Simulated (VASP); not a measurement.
GaN:

```
CELL_PARAMETERS angstrom
3.24460 0.00000 0.00000
-1.62230 2.85792 0.00000
0.00000 0.00000 4.75587
ATOMIC_POSITIONS crystal
Ga 0.33396 0.66792 0.25000
Ga 0.66604 0.33208 0.75000
N 0.66490 0.32981 0.25000
N 0.33510 0.67019 0.75000
```

This cell differs from its parent crystal: uniaxial x strain -1.7%.

Base run:

```yaml
Program: VASP 6.6.1
Functional: r2SCAN
Potentials_or_basis: VASP PAW PBE potentials, release 64 (Ga_d, N)
Cutoff: 520 eV
k_mesh: 12 × 12 × 6
Occupations: gaussian, width 0.01 eV
Spin: no spin polarisation
```

Its results: band gap on the k mesh 2.04 eV; pressure 5.2 GPa; largest force 0.019 eV/Å.

Question: The run is repeated on the same cell with these changes: functional from r2SCAN to PBE; occupations from gaussian, width 0.01 eV to fermi-dirac, width 0.02 eV. What comes out?

Answer: Band gap on the k mesh 1.62 eV; pressure 10.6 GPa; largest force 0.007 eV/Å.

Caveats: the stress differs along the axes, from 2 to 9 GPa (at least some runs); the PAW data sets were made with another functional, which shifts forces and pressure a little (at least some runs); the stress differs along the axes, from 7 to 14 GPa (at least some runs).

Wall-clock times with 4 atoms in the input: PBE single point, 55 s; r2SCAN single point, 3 min. They ran on one MPI rank of Intel Xeon 6975P-C (Granite Rapids). Launch command: `mpirun -np 1 vasp_std > vasp.out`. This isn't a like-for-like benchmark. The hosts were shared, so the times are rough.
